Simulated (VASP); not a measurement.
Wanted: the native input for a VASP 6.6.1 run.

- Task: single point
- Functional: PBE
- Potentials or basis: VASP PAW PBE potentials, release 64 (As)
- Cutoff: 520 eV
- k mesh: 16 × 16 × 16
- Occupations: fermi-dirac, width 0.05 eV
- Spin: no spin polarisation
- Dipole correction: no
- Further INCAR settings: ALGO = Normal; EDIFF = 1e-06; NBANDS = 8

The structure of As lies in POSCAR:

```
As
1.0
   -1.7061432614      1.7061432614      1.7061432614
    1.7061432614     -1.7061432614      1.7061432614
    1.7061432614      1.7061432614     -1.7061432614
As
1
Direct
    0.0000000000      0.0000000000      0.0000000000
```

This cell differs from its parent crystal: volume scaled by 1.04.

These files were run (other wordings do the same):

INCAR

```
SYSTEM = As
PREC = Accurate ; ENCUT = 520
EDIFF = 1E-6 ; ISMEAR = -1
SIGMA = 0.05 ; LREAL = .False.
LASPH = .True. ; NELM = 100
ALGO = Normal ; ISIF = 2
LWAVE = .False. ; LCHARG = .False.
GGA = PE ; NBANDS = 8
```

KPOINTS

```
Automatic mesh
0
Gamma
  16 16 16
  0 0 0
```

Potentials or basis: VASP PAW PBE potentials, release 64 (As).

Command:

```sh
$ cat potpaw_PBE.64/As/POTCAR > POTCAR
$ mpirun -np 1 vasp_std > vasp.out
```

It gave:

| Property | Result |
| --- | --- |
| Pressure | -2.9 GPa |

Wall time 16 s on 1 thread of Intel Xeon 8259CL (shared host), peak memory 0.15 GiB.
